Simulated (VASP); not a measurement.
Input of a VASP 6.6.1 run:

Contents of INCAR:

```
SYSTEM = V2Se
PREC     = Accurate       ! precision mode
ENCUT    = 600            ! plane-wave cutoff, eV
EDIFF    = 1E-6           ! SCF threshold, eV
ISMEAR   = 0              ! smearing method
SIGMA    = 0.1            ! smearing width, eV
LREAL    = .False.        ! projectors in reciprocal space
LASPH    = .True.         ! aspherical terms in the spheres
NELM     = 100            ! most SCF steps
ALGO     = Normal         ! electronic algorithm
ISIF     = 3              ! what is computed and relaxed
LWAVE    = .False.        ! write WAVECAR
LCHARG   = .False.        ! write CHGCAR
GGA      = PE             ! functional
IBRION   = 2              ! ionic algorithm
NSW      = 90             ! ionic steps
EDIFFG   = -0.04          ! ionic threshold
```

The input KPOINTS:

```
Automatic mesh
0
Gamma
  6 6 6
  0 0 0
```

POSCAR

```
V2Se
1.0
   -2.0276017911      2.0276017911      3.3254754311
    2.0276017911     -2.0276017911      3.3254754311
    2.0276017911      2.0276017911     -3.3254754311
V Se
2 1
Direct
    0.5930000000      0.5930000000      0.0000000000
    0.4070000000      0.4070000000      0.0000000000
    0.0000000000      0.0000000000      0.0000000000
```

Potentials or basis: VASP PAW PBE potentials, release 64 (V_sv, Se).

Command:

```bash
$ cat potpaw_PBE.64/V_sv/POTCAR potpaw_PBE.64/Se/POTCAR > POTCAR
$ mpirun -np 1 vasp_std > vasp.out
```

Question: What does it give for the space group after relaxing (to 0.1 Å)?

Answer: I4/mmm (No. 139).

Question: What does it give for the relaxed cell?

Answer: a = 4.643 Å, b = 4.643 Å, c = 4.643 Å, α = 139.09°, β = 139.09°, γ = 59.23°.

Question: Predict the band gap on the k mesh.

Answer: Zero (bands 16 and 17 overlap by 1.45 eV).

Question: Predict the relaxed volume.

Answer: 14.17 Å³/atom.

Forces in eV/Å, atoms in the order of the input:
```
V    0.000  0.000  0.004
V    0.000  0.000 -0.004
Se   0.000  0.000  0.000
```

Caveat: the volume moved by over 15 % at a fixed basis, so the end points are rough; the run has no spin polarisation. With open d or f shells a metallic result of PBE can be an artefact of self-interaction; +U or a hybrid may open a gap.

Cost: the PBE cell relaxation behind this (3 atoms in its input) took 8.1 min of wall time on one MPI rank of Intel Xeon 6975P-C (Granite Rapids). The host was shared with other jobs, which can slow a run.
